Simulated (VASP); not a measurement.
# Y (P6_3/mmc) in VASP: notebook, part 2 of 2

VASP 6.6.1. The steps go on from the part before.

## 4. Single point, PBE (19.53 Å³/atom)

This run uses another cell than the first one, of 19.53 Å³/atom.

INCAR reads:

```
SYSTEM = Y
PREC     = Accurate       ! precision mode
ENCUT    = 520            ! plane-wave cutoff, eV
EDIFF    = 1E-7           ! SCF threshold, eV
ISMEAR   = -1             ! smearing method
SIGMA    = 0.08           ! smearing width, eV
LREAL    = .FALSE.        ! projectors in reciprocal space
LASPH    = .TRUE.         ! aspherical terms in the spheres
NELM     = 80             ! most SCF steps
ALGO     = Normal         ! electronic algorithm
ISIF     = 2              ! what is computed and relaxed
LWAVE    = .FALSE.        ! write WAVECAR
LCHARG   = .TRUE.         ! write CHGCAR
GGA      = PE             ! functional
LELF     = .TRUE.         ! ELF
LVHAR    = .TRUE.       
NBANDS   = 30             ! bands
```

KPOINTS reads:

```
regular mesh
0
G
  10 10 3
  0 0 0
```

POSCAR reads:

```
Y
1.0
    3.0403597941      0.0000000000      0.0000000000
   -1.5201798970      2.6330288184      0.0000000000
    0.0000000000      0.0000000000      9.7574885999
Y
4
Direct
    0.0000000000      0.0000000000      0.0000000000
    0.0000000000      0.0000000000      0.5000000000
    0.3333333333      0.6666666667      0.2500000000
    0.6666666667      0.3333333333      0.7500000000
```

Potentials or basis: VASP PAW PBE potentials, release 64 (Y_sv).

The run is started by

```
$ cat potpaw_PBE.64/Y_sv/POTCAR > POTCAR
$ mpirun -np 1 vasp_std > vasp.out
```

OUTCAR:

```text
SYSTEM = Y
   PREC = Accurate
   ENCUT = 520
   EDIFF = 1E-7
   ISMEAR = -1
   LREAL = .FALSE.
   LASPH = .TRUE.
   NELM = 80
   ISIF = 2
   GGA = PE

 ion  position               nearest neighbor table
   1  0.000  0.000  0.000-   3 3.01   4 3.01   4 3.01   3 3.01   4 3.01   3 3.01   3 4.27   4 4.27
                             3 4.27   4 4.27   3 4.27   4 4.27
   2  0.000  0.000  0.500-   3 3.01   4 3.01   4 3.01   3 3.01   4 3.01   3 3.01   3 4.27   4 4.27
                             3 4.27   4 4.27   3 4.27   4 4.27
   3  0.333  0.667  0.250-   1 3.01   2 3.01   1 3.01   2 3.01   1 3.01   2 3.01   1 4.27   2 4.27
                             1 4.27   2 4.27   1 4.27   2 4.27
   4  0.667  0.333  0.750-   1 3.01   2 3.01   1 3.01   2 3.01   1 3.01   2 3.01   1 4.27   2 4.27
                             1 4.27   2 4.27   1 4.27   2 4.27

  LATTYP: Found a hexagonal cell.
 ALAT       =     3.0403597941
 C/A-ratio  =     3.2093203636

  Lattice vectors:

 A1 = (   3.0403597941,   0.0000000000,   0.0000000000)
 A2 = (  -1.5201798970,   2.6330288184,   0.0000000000)
 A3 = (   0.0000000000,   0.0000000000,   9.7574885999)

Analysis of symmetry for initial positions (statically):
=====================================================================
 Subroutine PRICEL returns:
 Original cell was already a primitive cell.

 Routine SETGRP: Setting up the symmetry group for a
 hexagonal supercell.

 Subroutine GETGRP returns: Found 24 space group operations
 (whereof 12 operations were pure point group operations)
 out of a pool of 24 trial point group operations.

The static configuration has the point symmetry D_3d.
 The point group associated with its full space group is D_6h.

Analysis of symmetry for dynamics (positions and initial velocities):
=====================================================================
 Subroutine PRICEL returns:
 Original cell was already a primitive cell.

 Routine SETGRP: Setting up the symmetry group for a
 hexagonal supercell.

[... 129 lines left out ...]
     AMIX_MAG =   1.60;   BMIX_MAG =  1.00
  volume/ion in A,a.u.               =      19.53       131.78
  Fermi-wavevector in a.u.,A,eV,Ry     =   1.352030  2.554965 24.871230  1.827984
  Thomas-Fermi vector in A             =   2.479402
   LORBIT       =      0    0 simple, 1 ext, 2 COOP (PROOUT), +10 PAW based schemes
   GGA     = PE    functional components
   LHFCALC =     F    Hartree Fock is set to
   AEXX    =    0.0000 exact exchange contribution
   IVDW    =     0    specifies the selected vdW correction
   LEPSILON=     F    determine dielectric tensor
   LRPA    =     F    only Hartree local field effects (RPA)
 non-spin polarized calculation
  energy-cutoff  :      520.00
  volume of cell :       78.11
 maximum number of plane-waves:      2125
 NGX is ok and might be reduce to    24

 number of electron      44.0000003 magnetization

 Free energy of the ion-electron system (eV)
  ---------------------------------------------------
  ext. energy  EPLUGINS =         0.00000000
  ---------------------------------------------------
  free energy    TOTEN  =       -20.84686996 eV

  energy without entropy =      -20.77872252  energy(sigma->0) =      -20.81279624

 E-fermi :   6.0651     XC(G=0): -11.6703

 val. band max:        6.0154432509   @ k =   0.1000   0.1000   0.0000
 cond. band min:       6.0879996831   @ k =   0.1000   0.1000   0.3333
 fundamental gap:      0.0725564322
 Fermi energy:         6.0651480651

 k-point     1 :       0.0000    0.0000    0.0000
  band No.  band energies     occupation
      1     -36.0044      2.00000
      2     -35.7744      2.00000
      3     -35.7194      2.00000
      4     -35.4740      2.00000
      5     -17.2921      2.00000
      6     -16.0927      2.00000
[... 781 lines left out ...]
     29       9.6967      0.00000
     30       9.8880      0.00000

 [... further k-points ...]

------------------------ aborting loop because EDIFF is reached ----------------------------------------

  FORCE on cell =-STRESS in cart. coord.  units (eV):
  Direction    XX          YY          ZZ          XY          YZ          ZX
  --------------------------------------------------------------------------------------
  -------------------------------------------------------------------------------------
  Total       21.1643844     21.1643844     21.0380224      0.0000000     -0.0000000      0.0000000
  in kB      434.1077888    434.1077888    431.5159471      0.0000000     -0.0000000      0.0000000
  external PRESSURE =     433.2438416 kB  Pullay stress =       0.0000000 kB

 VOLUME and BASIS-vectors are now :
 -----------------------------------------------------------------------------
  energy-cutoff  :      520.00
  volume of cell :       78.11
      direct lattice vectors                 reciprocal lattice vectors
     3.040359794  0.000000000  0.000000000     0.328908441  0.189895377  0.000000000
    -1.520179897  2.633028818  0.000000000     0.000000000  0.379790754  0.000000000
     0.000000000  0.000000000  9.757488600     0.000000000  0.000000000  0.102485387

 POSITION                                       TOTAL-FORCE (eV/Angst)
 -----------------------------------------------------------------------------------
      0.00000      0.00000      0.00000        -0.000000     -0.000000      0.000000
      0.00000      0.00000      4.87874         0.000000     -0.000000      0.000000
     -0.00000      1.75535      2.43937         0.000000     -0.000000     -0.000000
      1.52018      0.87768      7.31812        -0.000000      0.000000     -0.000000
 -----------------------------------------------------------------------------------
    total drift:                               -0.000000      0.000000     -0.000000

  FREE ENERGIE OF THE ION-ELECTRON SYSTEM (eV)
  ---------------------------------------------------
  free  energy   TOTEN  =       -20.8468699618 eV

  energy  without entropy=      -20.7787225214  energy(sigma->0) =      -20.81279624
```

stdout:

```text
POSCAR found type information on POSCAR Y
 POSCAR found :  1 types and       4 ions
 scaLAPACK will be used
 LDA part: xc-table for (Slater+PW92), standard interpolation
 POSCAR, INCAR and KPOINTS ok, starting setup
 FFT: planning ... GRIDC
 FFT: planning ... GRID_SOFT
 FFT: planning ... GRID
 WAVECAR not read
 entering main loop
```

It took 90 s on 1 thread of AMD EPYC 9755, shared host; peak memory 0.2 GiB.

Results:

* Free energy: -20.8469 eV
* Pressure: 43.3 GPa
* Band gap on the k mesh: zero (bands 22 and 23 overlap by 2.30 eV)

Caveat: the cell stands under pressure.

## 5. Single point, PBE

This run uses another cell than the first one, of 19.53 Å³/atom.

INCAR reads:

```
PREC     = Accurate       # precision mode
ENCUT    = 520            # plane-wave cutoff, eV
EDIFF    = 1E-7           # SCF threshold, eV
ISMEAR   = -5             # smearing method
SIGMA    = 0.1            # smearing width, eV
LREAL    = F              # projectors in reciprocal space
LASPH    = T              # aspherical terms in the spheres
NELM     = 60             # most SCF steps
ALGO     = Normal         # electronic algorithm
ISIF     = 2              # what is computed and relaxed
LWAVE    = F              # write WAVECAR
LCHARG   = F              # write CHGCAR
GGA      = PE             # functional
NBANDS   = 30             # bands
```

KPOINTS reads:

```
regular mesh
0
Gamma
  10 10 3
```

POSCAR is that of step 4.

The run is started by

```
$ cat potpaw_PBE.64/Y_sv/POTCAR > POTCAR
$ mpirun -np 1 vasp_std > vasp.out
```

Wall time 1.7 min (1 thread of AMD EPYC 9755, shared host); peak memory 0.2 GiB.

The run converged. Its results:

```
Free energy            : -20.8148 eV
Pressure               : 43.3 GPa
Band gap on the k mesh : zero (bands 22 and 23 overlap by 2.30 eV)
```

Stress tensor (GPa, compression positive):
```
43.50  0.00  0.00
 0.00 43.50  0.00
 0.00  0.00 42.77
```

Levels at points of the mesh, in eV from the Fermi level:
```csv
k point,band 19,band 20,band 21,band 22,band 23,band 24,band 25,band 26
"(0.00, 0.00, 0.00)",-2.97,-2.86,1.08,1.15,1.70,1.70,1.81,1.81
"(0.50, 0.00, 0.00)",-2.59,-1.80,-1.16,-0.61,-0.50,0.78,1.60,1.72
```

Caveat: the cell stands under pressure; tetrahedron occupations give inexact forces and stress in metals.

## 6. Single point, PBE

This run uses another cell than the first one, of 29.29 Å³/atom.

INCAR reads:

```
SYSTEM = Y
PREC     = Accurate       ! precision mode
ENCUT    = 520            ! plane-wave cutoff, eV
EDIFF    = 1E-7           ! SCF threshold, eV
ISMEAR   = -1             ! smearing method
SIGMA    = 0.08           ! smearing width, eV
LREAL    = .FALSE.        ! projectors in reciprocal space
LASPH    = .TRUE.         ! aspherical terms in the spheres
NELM     = 100            ! most SCF steps
ALGO     = Normal         ! electronic algorithm
ISIF     = 2              ! what is computed and relaxed
LWAVE    = .FALSE.        ! write WAVECAR
LCHARG   = .FALSE.        ! write CHGCAR
GGA      = PE             ! functional
NBANDS   = 30             ! bands
```

KPOINTS reads:

```
Automatic mesh
0
G
  10 10 3
  0 0 0
```

POSCAR reads:

```
Y
1.0
    3.4787162767      0.0000000000      0.0000000000
   -1.7393581383      3.0126566682      0.0000000000
    0.0000000000      0.0000000000     11.1799858700
Y
4
Direct
    0.0000000000      0.0000000000      0.0000000000
    0.0000000000      0.0000000000      0.5000000000
    0.3333333333      0.6666666667      0.2500000000
    0.6666666667      0.3333333333      0.7500000000
```

Potentials or basis: VASP PAW PBE potentials, release 64 (Y_sv).

The run is started by

```
$ cat potpaw_PBE.64/Y_sv/POTCAR > POTCAR
$ mpirun -np 1 vasp_std > vasp.out
```

It took 2.6 min on 1 thread of AMD EPYC 9755, shared host; peak memory 0.25 GiB.

Results (log left out):

```
Free energy            : -25.5964 eV
Pressure               : 4.6 GPa
Band gap on the k mesh : zero (bands 22 and 23 overlap by 1.21 eV)
```

Levels at points of the mesh, in eV from the Fermi level:
```
           k point  band 18  band 19  band 20  band 21  band 22  band 23  band 24  band 25  band 26  band 27
(0.00, 0.00, 0.00)    -3.36    -3.35    -2.09     0.82     0.88     1.08     1.69     1.69     1.75     1.75
(0.50, 0.00, 0.00)    -2.00    -1.50    -1.26    -0.58    -0.54    -0.33     0.57     0.79     1.62     1.70
```

Caveat: the cell stands under pressure.

## 7. The runs side by side

| cell | smearing | gap on the mesh (eV) | pressure (GPa) |
| --- | --- | --- | --- |
| a = 2.870, b = 2.870, c = 9.124 Å, angles 90.0, 90.0, 120.0°, 4 atoms | fermi-dirac 0.08 eV | none | 76.7 |
| a = 3.040, b = 3.040, c = 9.757 Å, angles 90.0, 90.0, 120.0°, 4 atoms | fermi-dirac 0.08 eV | none | 43.3 |
| a = 3.040, b = 3.040, c = 9.757 Å, angles 90.0, 90.0, 120.0°, 4 atoms | tetrahedron | none | 43.3 |
| a = 3.479, b = 3.479, c = 11.180 Å, angles 90.0, 90.0, 120.0°, 4 atoms | fermi-dirac 0.08 eV | none | 4.6 |

Alike in all rows: task single point; level PBE; potentials or basis VASP PAW PBE potentials, release 64 (Y_sv); no spin polarisation; k mesh 10 × 10 × 3; cutoff (eV) 520.

Caveats: the cell stands under pressure; tetrahedron occupations give inexact forces and stress in metals (at least some runs).

Total energies depend on the potentials used, so only differences within one code and one set of settings carry meaning.

The gap in the log of VASP goes by the Fermi energy; the results here count the filled bands.